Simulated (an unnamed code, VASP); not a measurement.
# CoSi in VASP and in the unnamed code

```
Co Si
1.0
     4.29629    0.00000    0.00000
     0.00000    4.29629    0.00000
     0.00000    0.00000    4.29629
Co Si
4 4
Cartesian
  0.6328 0.6328 0.6328
  1.5154 3.6635 2.7809
  2.7809 1.5154 3.6635
  3.6635 2.7809 1.5154
  3.6259 3.6259 3.6259
  2.8185 0.6703 1.4778
  1.4778 2.8185 0.6703
  0.6703 1.4778 2.8185
```

Alike in both runs: functional PBEsol; k mesh 8 × 8 × 8; occupations gaussian, width 0.1 eV; no spin polarisation.

The unnamed code relaxed the structure, and its values are those at the end. VASP's run is a single point on that final structure, the one shown.

```csv
,VASP,unnamed code
version,VASP 6.6.1,unnamed code
potentials or method,"VASP PAW PBE potentials, release 64 (Co, Si)","scalar-relativistic, plane waves, PAW"
plane-wave cutoff (eV),520,420
valence electrons in the cell,52,84
```

The unnamed code gave:

```
gap on the k mesh at the Fermi level (eV) : none
pressure (GPa)                            : 17.2
rms of the force components (eV/Å)        : 0.001
```

Problem. What did VASP give for the same quantities?

Solution. gap on the k mesh at the Fermi level (eV): none; pressure (GPa): 17.5; rms of the force components (eV/Å): 0.003.

VASP's potentials were made for PBE, not for PBEsol. A gap of «none» marks a metal or a gap that the smearing closes. With one functional, cell and mesh, what is left measures potentials, basis and numerics. VASP's potentials hold 52 valence electrons a cell and the unnamed code's 84, so a difference there can come from the potentials and not from the codes. The unnamed code's warnings: stress scf threshold loose.

How long it took:

|  | VASP | unnamed code |
| --- | --- | --- |
| wall time | not given | 25 s |
| run on | 1 core | 2 threads |
| processor | Intel Xeon 8259CL | AMD EPYC 7R43 (Zen 3) |
| launch command | `mpirun -np 1 vasp_std > vasp.out` | `dft run input.yaml --threads 2 --pin off --max-ram 5120MiB --backend cpu --events-out ev --progress --plain --runs-dir out` |

Each time is that of a single run on a shared host, so it is rough. The unnamed code's time covers its whole relaxation, of 3 steps. The unnamed code was a development build. These times show the scale of the cost.
